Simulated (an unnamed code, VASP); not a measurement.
# Mg: VASP beside the unnamed code

```
CELL_PARAMETERS angstrom
-1.83599 1.83599 1.67940
1.83599 -1.83599 1.67940
1.83599 1.83599 -1.67940
ATOMIC_POSITIONS crystal
Mg 0.00000 0.00000 0.00000
```

Alike in both runs: task single point; functional PBE; k mesh 10 × 10 × 10; occupations tetrahedron; no spin polarisation.

```csv
,VASP,unnamed code
version,VASP 6.6.1,unnamed code
potentials or method,"VASP PAW PBE potentials, release 64 (Mg_sv)","scalar-relativistic, plane waves, PAW"
plane-wave cutoff (eV),840,420
valence electrons in the cell,10,10
```

The unnamed code gave:

```
gap on the k mesh at the Fermi level (eV)                     : none
pressure (GPa)                                                : 0.3
traceless stress, the component that is largest in VASP (GPa) : -0.22
```

**Question.** Which values does VASP return?

**Answer.** gap on the k mesh at the Fermi level (eV): none; pressure (GPa): -0.2; traceless stress, the component that is largest in VASP (GPa): 0.05.

A gap of «none» marks a metal or a gap that the smearing closes. The functional is the same, so the differences come from potentials, cutoffs and numerics. The unnamed code's warnings: band table not solved further, tetrahedron derivatives may miss energy slope.

Time and hardware:

- unnamed code: 2.1 s of wall time on 1 thread of an Arm Neoverse N1, started by `dft run input.yaml --threads 1 --pin off --max-ram 1331MiB --backend cpu --events-out ev --progress --plain --runs-dir out`.

Each time is that of a single run on a shared host, so it is rough. A run may also have computed things that aren't shown. The unnamed code was a development build. These times show the scale of the cost.
